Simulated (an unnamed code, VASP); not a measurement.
One calculation of RbGaAsO4, two programs

```
Rb Ga As O
1.0
     0.00000    4.23186    4.23186
     4.23186    0.00000    4.23186
     4.23186    4.23186    0.00000
Rb Ga As O
1 1 1 4
Direct
  0.00000 0.00000 0.00000
  0.75000 0.75000 0.75000
  0.50000 0.50000 0.50000
  0.13450 0.62183 0.62183
  0.62183 0.13450 0.62183
  0.62183 0.62183 0.13450
  0.62183 0.62183 0.62183
```

Alike in both runs: task relaxation of cell and atoms; functional PBE; k mesh 8 × 8 × 8; occupations gaussian, width 0.1 eV; no spin polarisation.

|  | VASP | unnamed code |
| --- | --- | --- |
| version | VASP 6.6.1 | unnamed code |
| potentials or method | VASP PAW PBE potentials, release 64 (Rb_sv, Ga_d, As, O) | scalar-relativistic, plane waves, PAW |
| plane-wave cutoff (eV) | 600 | 420 |
| valence electrons in the cell | 51 | 61 |

|  | VASP | unnamed code | unnamed code less VASP |
| --- | --- | --- | --- |
| gap on the k mesh at the Fermi level, each at its own relaxed structure (eV) | none | none | - |
| relaxed volume (Å³/atom) | 21.79 | 21.70 | -0.086 |
| relaxed length of the cell vector where the two differ most in proportion (Å) | 5.997 | 5.989 | -0.0079 |

A gap of «none» marks a metal or a gap that the smearing closes. VASP's potentials hold 51 valence electrons a cell and the unnamed code's 61, so a difference there can come from the potentials and not from the codes.

Cost of the runs:

- unnamed code: 62 s of wall time on 1 thread of an Intel Xeon Platinum 8259CL (Skylake/Cascade Lake), started by `dft run input.yaml --threads 1 --pin off --max-ram 2048MiB --backend cpu --events-out ev --progress --plain --runs-dir out`.

Each run was timed once on a shared host, so it is rough. The unnamed code's time covers its whole relaxation, of 4 steps. The unnamed code was a development build.
